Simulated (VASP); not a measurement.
Wanted: the native input for a VASP 6.6.1 run.

```
Task                   : single point
Functional             : PBE
Potentials or basis    : VASP PAW PBE potentials, release 64 (Ir, Pt)
Cutoff                 : 500 eV
k mesh                 : 6 × 6 × 6
Occupations            : gaussian, width 0.1 eV
Spin                   : no spin polarisation
Dipole correction      : no
Further INCAR settings : ALGO = Normal; EDIFF = 1e-06; NBANDS = 26
```

The structure of Ir3Pt lies in POSCAR:

```
Ir3Pt
1.0
    0.0000000000      3.1243879531      3.1243879531
    3.1243879531      0.0000000000      3.1243879531
    3.1243879531      3.1243879531      0.0000000000
Ir Pt
3 1
Direct
    0.2500000000      0.2500000000      0.2500000000
    0.0000000000      0.0000000000      0.0000000000
    0.7500000000      0.7500000000      0.7500000000
    0.5000000000      0.5000000000      0.5000000000
```

The cell was generated, and may not be a known phase.

These files were run (other wordings do the same):

INCAR

```
PREC = Accurate ; ENCUT = 500
EDIFF = 1E-6 ; ISMEAR = 0
SIGMA = 0.1 ; LREAL = F
LASPH = T ; NELM = 120
ALGO = Normal ; ISIF = 2
LWAVE = F ; LCHARG = F
GGA = PE ; NBANDS = 26
GGA_COMPAT = F
```

KPOINTS

```
regular mesh
0
Gamma
  6 6 6
```

Potentials or basis: VASP PAW PBE potentials, release 64 (Ir, Pt).

Command:

```bash
$ cat potpaw_PBE.64/Ir/POTCAR potpaw_PBE.64/Pt/POTCAR > POTCAR
$ mpirun -np 1 vasp_std > vasp.out
```

It gave:

| Property | Result |
| --- | --- |
| Pressure | 0.1 GPa |
| Band gap on the k mesh | zero (an odd number of electrons rules out a gap without spin polarisation) |

Caveat: spin-orbit coupling is left out, which moves the levels of the heavy elements.

It used 38 s of CPU time on 1 thread of Intel(R) Xeon(R) Processor (Emerald Rapids), on a shared host.
